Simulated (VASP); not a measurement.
Write the native input for VASP 6.6.1 that does the following.

| Property | Result |
| --- | --- |
| Task | single point |
| Functional | PBEsol |
| Potentials or basis | VASP PAW PBE potentials, release 64 (In_d, As, Ga_d, Sb) |
| Cutoff | 400 eV |
| k mesh | 6 × 6 × 3 |
| Occupations | fermi-dirac, width 0.05 eV |
| Spin | no spin polarisation |
| Dipole correction | no |
| Further INCAR settings | ALGO = Normal; EDIFF = 1e-06; NBANDS = 36 |

The structure of In2GaSbAs2 lies in POSCAR:

```
In2GaSbAs2
1.0
    3.0436690000     -3.0436690000      0.0000000000
    0.0000000000      3.0436690000     -3.0436690000
    6.1025370000      6.1025370000      6.1025370000
In As Ga Sb
2 2 1 1
Direct
    0.0000000000      0.0000000000      0.0000000000
    0.3333330000      0.6666670000      0.3325030000
    0.0000000000      0.0000000000      0.2493770000
    0.3333330000      0.6666670000      0.5818800000
    0.6666670000      0.3333330000      0.6650060000
    0.6666670000      0.3333330000      0.9162520000
```

The input as run:

INCAR

```
SYSTEM = In2GaSbAs2
ALGO = Normal ; EDIFF = 1E-6
ENCUT = 400 ; GGA = PS
GGA_COMPAT = .False. ; ISIF = 2
ISMEAR = -1 ; LASPH = .True.
LCHARG = .False. ; LREAL = .False.
LWAVE = .False. ; NBANDS = 36
NELM = 120 ; PREC = Accurate
SIGMA = 0.05
```

KPOINTS

```
k-points
0
Gamma
  6 6 3
  0 0 0
```

Potentials or basis: VASP PAW PBE potentials, release 64 (In_d, As, Ga_d, Sb).

Run with:

```sh
$ cat potpaw_PBE.64/In_d/POTCAR potpaw_PBE.64/As/POTCAR potpaw_PBE.64/Ga_d/POTCAR potpaw_PBE.64/Sb/POTCAR > POTCAR
$ mpirun -np 1 vasp_std > vasp.out
```

Results of the run:

The pressure is 1.3 GPa, the largest force is 1.190 eV/Å and the band gap on the k mesh is zero (filled and empty bands touch).

Caveat: semilocal functionals underestimate gaps, and a narrow one can read as zero; the PAW data sets were made with another functional, which shifts forces and pressure a little; spin-orbit coupling is left out, which moves the levels of the heavy elements.

Wall time 94 s on 1 thread of Intel(R) Xeon(R) Processor (Emerald Rapids), on a shared host, peak memory 0.26 GiB.
